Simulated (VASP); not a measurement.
# HfC (CsCl type) (Pm-3m) in VASP: a series of runs

The runs below take HfC (CsCl type) through relaxation of cell and atoms, single point, with PBE.

Program: VASP 6.6.1. These are calculated values, not measurements. Logs are shortened: lines on timing, memory, paths and dates and some standing lists are left out, and cuts for length are marked.

## Step 1: The cell of the first run

The structure is cubic, space group Pm-3m (No. 221). The conventional cell has a = 2.529 Å, b = 2.529 Å, c = 2.529 Å, α = 90.00°, β = 90.00°, γ = 90.00°. Hf (site symmetry m-3m) has 8 C at 2.19 Å and 6 Hf at 2.53 Å within 2.9 Å. Within 2.9 Å of C (site symmetry m-3m) lie 8 Hf at 2.19 Å and 6 C at 2.53 Å.

## Step 2: Relaxation of cell and atoms, PBE, target pressure 190 GPa, at which the enthalpy is minimised

INCAR reads:

```
PREC = Accurate
ENCUT = 600
EDIFF = 1E-7
ISMEAR = -1
SIGMA = 0.08
LREAL = F
LASPH = T
NELM = 120
ALGO = Normal
ISIF = 3
LWAVE = F
LCHARG = F
GGA = PE
IBRION = 2
NSW = 32
EDIFFG = -0.005
PSTRESS = 1900.0
GGA_COMPAT = F
NELMIN = 4
```

KPOINTS reads:

```
regular mesh
0
Gamma
  15 15 15
```

POSCAR reads:

```
HfC
1.0
    2.5294344504      0.0000000000      0.0000000000
    0.0000000000      2.5294344504      0.0000000000
    0.0000000000      0.0000000000      2.5294344504
Hf C
1 1
Direct
    0.0000000000      0.0000000000      0.0000000000
    0.5000000000      0.5000000000      0.5000000000
```

Potentials or basis: VASP PAW PBE potentials, release 64 (Hf_pv, C).

Command:

```console
$ cat potpaw_PBE.64/Hf_pv/POTCAR potpaw_PBE.64/C/POTCAR > POTCAR
$ mpirun -np 1 vasp_std > vasp.out
```

OUTCAR:

```text
PREC = Accurate
   ENCUT = 600
   EDIFF = 1E-7
   ISMEAR = -1
   LREAL = F
   LASPH = T
   NELM = 120
   ISIF = 3
   GGA = PE
   IBRION = 2
   NSW = 32
   EDIFFG = -0.005
   PSTRESS = 1900.0
   NELMIN = 4

 ion  position               nearest neighbor table
   1  0.000  0.000  0.000-   2 2.19   2 2.19   2 2.19   2 2.19   2 2.19   2 2.19   2 2.19   2 2.19

   2  0.500  0.500  0.500-   1 2.19   1 2.19   1 2.19   1 2.19   1 2.19   1 2.19   1 2.19   1 2.19

  LATTYP: Found a simple cubic cell.
 ALAT       =     2.5294344504

  Lattice vectors:

 A1 = (   2.5294344504,   0.0000000000,   0.0000000000)
 A2 = (   0.0000000000,   2.5294344504,   0.0000000000)
 A3 = (   0.0000000000,   0.0000000000,   2.5294344504)

Analysis of symmetry for initial positions (statically):
=====================================================================
 Subroutine PRICEL returns:
 Original cell was already a primitive cell.

 Routine SETGRP: Setting up the symmetry group for a
 simple cubic supercell.

 Subroutine GETGRP returns: Found 48 space group operations
 (whereof 48 operations were pure point group operations)
 out of a pool of 48 trial point group operations.

The static configuration has the point symmetry O_h .

Analysis of symmetry for dynamics (positions and initial velocities):
=====================================================================
 Subroutine PRICEL returns:
 Original cell was already a primitive cell.

 Routine SETGRP: Setting up the symmetry group for a
 simple cubic supercell.

 Subroutine GETGRP returns: Found 48 space group operations
 (whereof 48 operations were pure point group operations)
 out of a pool of 48 trial point group operations.

The dynamic configuration has the point symmetry O_h .

 Subroutine INISYM returns: Found 48 space group operations
 (whereof 48 operations are pure point group operations),
 and found     1 'primitive' translations

----------------------------------------------------------------------------------------

                                     Primitive cell

  volume of cell :      16.1834

  direct lattice vectors                    reciprocal lattice vectors
     2.529434450  0.000000000  0.000000000     0.395345291  0.000000000  0.000000000
     0.000000000  2.529434450  0.000000000     0.000000000  0.395345291  0.000000000
     0.000000000  0.000000000  2.529434450     0.000000000  0.000000000  0.395345291

  length of vectors
     2.529434450  2.529434450  2.529434450     0.395345291  0.395345291  0.395345291

  position of ions in fractional coordinates (direct lattice)
     0.000000000  0.000000000  0.000000000
     0.500000000  0.500000000  0.500000000

  ion indices of the primitive-cell ions
   primitive index   ion index
                 1           1
                 2           2

----------------------------------------------------------------------------------------

 KPOINTS: regular mesh

Automatic generation of k-mesh.
 Grid dimensions read from file:
 generate k-points for:   15   15   15

 Generating k-lattice:

  Cartesian coordinates                     Fractional coordinates (reciprocal lattice)
     0.026356353  0.000000000  0.000000000     0.066666667  0.000000000  0.000000000
     0.000000000  0.026356353  0.000000000     0.000000000  0.066666667  0.000000000
     0.000000000  0.000000000  0.026356353     0.000000000  0.000000000  0.066666667

  Length of vectors
     0.026356353  0.026356353  0.026356353

  Shift w.r.t. Gamma in fractional coordinates (k-lattice)
     0.000000000  0.000000000  0.000000000

 Subroutine IBZKPT returns following result:
 ===========================================

 Found    120 irreducible k-points:

 Following reciprocal coordinates:
            Coordinates               Weight
  0.000000  0.000000  0.000000      1.000000
  0.066667  0.000000  0.000000      6.000000
  0.133333  0.000000  0.000000      6.000000
  0.200000  0.000000  0.000000      6.000000
  0.266667  0.000000  0.000000      6.000000
  0.333333  0.000000  0.000000      6.000000
[... 16 lines left out ...]
  0.266667  0.200000  0.000000     24.000000
  0.333333  0.200000  0.000000     24.000000
 [... further k-points ...]
   k-points           NKPTS =    120   k-points in BZ     NKDIM =    120   number of bands    NBANDS=     11
   number of dos      NEDOS =    301   number of ions     NIONS =      2
   total plane-waves  NPLWV =   8000
   dimension x,y,z NGX =    20 NGY =   20 NGZ =   20
   dimension x,y,z NGXF=    40 NGYF=   40 NGZF=   40
   ions per type =               1   1
   NGX,Y,Z   is equivalent  to a cutoff of  13.14, 13.14, 13.14 a.u.
   NGXF,Y,Z  is equivalent  to a cutoff of  26.29, 26.29, 26.29 a.u.
 SYSTEM =  unknown system
   PREC   = accura    normal or accurate (medium, high low for compatibility)
   ISTART =      0    job   : 0-new  1-cont  2-samecut
   ICHARG =      2    charge: 1-file 2-atom 10-const
   ISPIN  =      1    spin polarized calculation?
   LNONCOLLINEAR =      F non collinear calculations
   LSORBIT =      F    spin-orbit coupling
   LASPH  =      T    aspherical Exc in radial PAW
   ENCUT  =  600.0 eV  44.10 Ry    6.64 a.u.   5.05  5.05  5.05*2*pi/ulx,y,z
   NELM   =    120;   NELMIN=  4; NELMDL= -5     # of ELM steps
   EDIFF  = 0.1E-06   stopping-criterion for ELM
   LREAL  =      F    real-space projection
   EDIFFG = -.5E-02   stopping-criterion for IOM
   NSW    =     32    number of steps for IOM
   IBRION =      2    ionic relax: 0-MD 1-quasi-New 2-CG
   NFREE  =      1    steps in history (QN), initial steepest desc. (CG)
   ISIF   =      3    stress and relaxation
   ISYM   =      2    0-nonsym 1-usesym 2-fastsym
   POTIM  = 0.5000    time-step for ionic-motion
   TEBEG  =    0.0;   TEEND  =   0.0 temperature during run
   PSTRESS= 1900.0 pullay stress
   NELECT =      14.0000    total number of electrons
   NUPDOWN=      -1.0000    fix difference up-down
   EMIN   =  10.00;   EMAX   =-10.00  energy-range for DOS
   EFERMI =   0.00;   METHOD = LEGACY
   ISMEAR =    -1;   SIGMA  =   0.08  broadening in eV -4-tet -1-fermi 0-gaus
   EFERMI_NEDOS =   21; number of points for ismear=-14 and -15
   IALGO  =     38    algorithm
   IMIX   =      4    mixing-type and parameters
     AMIX     =   0.40;   BMIX     =  1.00
     AMIX_MAG =   1.60;   BMIX_MAG =  1.00
  volume/ion in A,a.u.               =       8.09        54.61
  Fermi-wavevector in a.u.,A,eV,Ry     =   1.559890  2.947765 33.106485  2.433258
  Thomas-Fermi vector in A             =   2.663183
   LORBIT       =      0    0 simple, 1 ext, 2 COOP (PROOUT), +10 PAW based schemes
   GGA     = PE    functional components
   LHFCALC =     F    Hartree Fock is set to
   AEXX    =    0.0000 exact exchange contribution
   IVDW    =     0    specifies the selected vdW correction
   LEPSILON=     F    determine dielectric tensor
   LRPA    =     F    only Hartree local field effects (RPA)
 conjugate gradient relaxation of ions
 non-spin polarized calculation
  energy-cutoff  :      600.00
  volume of cell :       16.18
 maximum number of plane-waves:       553
   NGX = 11   NGY = 11   NGZ = 11

--------------------------------------- Ionic step        1  -------------------------------------------

 number of electron      14.0000001 magnetization

 Free energy of the ion-electron system (eV)
  ---------------------------------------------------
  ext. energy  EPLUGINS =         0.00000000
  ---------------------------------------------------
  free energy    TOTEN  =       -14.99173368 eV

  energy without entropy =      -14.96348236  energy(sigma->0) =      -14.97760802

------------------------ aborting loop because EDIFF is reached ----------------------------------------

  FORCE on cell =-STRESS in cart. coord.  units (eV):
  Direction    XX          YY          ZZ          XY          YZ          ZX
  --------------------------------------------------------------------------------------
  -------------------------------------------------------------------------------------
  Total       18.9487351     18.9487351     18.9487351      0.0000000     -0.0000000      0.0000000
  in kB     1875.9468046   1875.9468046   1875.9468046      0.0000000     -0.0000000      0.0000000
  external PRESSURE =     -24.0531954 kB  Pullay stress =    1900.0000000 kB

 VOLUME and BASIS-vectors are now :
 -----------------------------------------------------------------------------
  energy-cutoff  :      600.00
  volume of cell :       16.18
      direct lattice vectors                 reciprocal lattice vectors
     2.529434450  0.000000000  0.000000000     0.395345291  0.000000000  0.000000000
     0.000000000  2.529434450  0.000000000     0.000000000  0.395345291  0.000000000
     0.000000000  0.000000000  2.529434450     0.000000000  0.000000000  0.395345291
[... 46 lines left out ...]
  FREE ENERGIE OF THE ION-ELECTRON SYSTEM (eV)
  ---------------------------------------------------
  free  energy   TOTEN  =       -14.6473546570 eV

  energy  without entropy=      -14.6191114239  energy(sigma->0) =      -14.63323304

  enthalpy is  TOTEN    =         4.2088947366 eV   P V=       18.8562493936

--------------------------------------- Ionic step        3  -------------------------------------------

 number of electron      14.0000001 magnetization

 Free energy of the ion-electron system (eV)
  ---------------------------------------------------
  ext. energy  EPLUGINS =         0.00000000
  ---------------------------------------------------
  free energy    TOTEN  =       -14.93722462 eV

  energy without entropy =      -14.90897453  energy(sigma->0) =      -14.92309957

 E-fermi :  10.5603     XC(G=0): -14.7507

 val. band max:       10.5352947740   @ k =   0.4667   0.4000   0.0667
 cond. band min:      10.5606513486   @ k =   0.2667   0.2000   0.0000
 fundamental gap:      0.0253565746
 Fermi energy:        10.5602833053

 k-point     1 :       0.0000    0.0000    0.0000
  band No.  band energies     occupation
      1     -17.9400      2.00000
      2     -17.9400      2.00000
      3     -17.9400      2.00000
      4      -4.5364      2.00000
      5       6.9314      2.00000
      6       6.9314      2.00000
      7      12.4650      0.00000
      8      12.4650      0.00000
      9      12.4650      0.00000
     10      19.8502      0.00000
     11      19.8502      0.00000

 k-point     2 :       0.0667    0.0000    0.0000
  band No.  band energies     occupation
      1     -18.1324      2.00000
      2     -17.9232      2.00000
      3     -17.9232      2.00000
      4      -4.3438      2.00000
      5       6.9989      2.00000
      6       7.0486      2.00000
      7      12.2400      0.00000
      8      12.2400      0.00000
      9      12.3864      0.00000
     10      19.8944      0.00000
     11      19.9966      0.00000
[... 295 lines left out ...]
 k-point    24 :       0.3333    0.2000    0.0000
  band No.  band energies     occupation
      1     -20.4726      2.00000
      2     -18.9079      2.00000
      3     -17.5220      2.00000
      4      -0.6539      2.00000
      5       4.6815      2.00000
      6       8.2790      2.00000
      7       9.9120      1.99940
      8      10.5829      0.85952
      9      17.2545      0.00000
     10      17.4056      0.00000
     11      20.4844      0.00000

 [... further k-points ...]

------------------------ aborting loop because EDIFF is reached ----------------------------------------

  FORCE on cell =-STRESS in cart. coord.  units (eV):
  Direction    XX          YY          ZZ          XY          YZ          ZX
  --------------------------------------------------------------------------------------
  -------------------------------------------------------------------------------------
  Total       19.1366541     19.1366541     19.1366541      0.0000000     -0.0000000      0.0000000
  in kB     1899.9824718   1899.9824718   1899.9824718      0.0000000     -0.0000000      0.0000000
  external PRESSURE =      -0.0175282 kB  Pullay stress =    1900.0000000 kB

 VOLUME and BASIS-vectors are now :
 -----------------------------------------------------------------------------
  energy-cutoff  :      600.00
  volume of cell :       16.14
      direct lattice vectors                 reciprocal lattice vectors
     2.527021856 -0.000000000  0.000000000     0.395722735 -0.000000000  0.000000000
     0.000000000  2.527021856  0.000000000     0.000000000  0.395722735  0.000000000
    -0.000000000 -0.000000000  2.527021856    -0.000000000 -0.000000000  0.395722735

 POSITION                                       TOTAL-FORCE (eV/Angst)
 -----------------------------------------------------------------------------------
      0.00000      0.00000      0.00000        -0.000000      0.000000      0.000000
      1.26351      1.26351      1.26351         0.000000     -0.000000      0.000000
 -----------------------------------------------------------------------------------
    total drift:                                0.000000      0.000000      0.000000

  FREE ENERGIE OF THE ION-ELECTRON SYSTEM (eV)
  ---------------------------------------------------
  free  energy   TOTEN  =       -14.9372246151 eV

  energy  without entropy=      -14.9089745340  energy(sigma->0) =      -14.92309957

  enthalpy is  TOTEN    =         4.1996060099 eV   P V=       19.1368306250

 reached required accuracy - stopping structural energy minimisation
```

Wall time 49 s (1 thread of Intel Xeon 8481C, shared host); peak memory 0.15 GiB.

Results:

```
Free energy                                                : -14.9372 eV
Relaxed volume                                             : 8.07 Å³/atom
Relaxed cell                                               : a = 2.527 Å, b = 2.527 Å, c = 2.527 Å, α = 90.00°, β = 90.00°, γ = 90.00°
Space group after relaxing (to 0.1 Å)                      : Pm-3m (No. 221)
Energy change on relaxing (the run minimises the enthalpy) : +27.3 meV/atom
Ionic steps                                                : 3
Pressure after relaxing                                    : 190.0 GPa
Band gap on the k mesh                                     : zero (bands 7 and 8 overlap by 3.62 eV)
```

Step by step:
| step | energy change (eV) | largest force (eV/Å) | pressure (GPa) | volume (Å³) |
| --- | --- | --- | --- | --- |
| 1 | 0.0000 | 0.0000 | 187.59 | 16.18 |
| 2 | 0.3444 | 0.0000 | 202.75 | 15.90 |
| 3 | 0.0545 | 0.0000 | 190.00 | 16.14 |

Final structure:
```yaml
crystal:
  lattice:
    - [2.52702, 0.00000, 0.00000]
    - [0.00000, 2.52702, 0.00000]
    - [0.00000, 0.00000, 2.52702]
  atoms:
    - { symbol: Hf, position: [0.00000, 0.00000, 0.00000] }
    - { symbol: C, position: [0.50000, 0.50000, 0.50000] }
```

Levels at points of the mesh, in eV from the Fermi level:
| k point | band 5 | band 6 | band 7 | band 8 | band 9 | band 10 |
| --- | --- | --- | --- | --- | --- | --- |
| (0.00, 0.00, 0.00) | -3.63 | -3.63 | 1.90 | 1.90 | 1.90 | 9.29 |

Caveat: the cell is relaxed towards a set pressure, so the run minimises the enthalpy, not the energy; spin-orbit coupling is left out, which moves the levels of the heavy elements.

(Part 1 of 2 ends here.)

The gap in the log of VASP goes by the Fermi energy; the results here count the filled bands.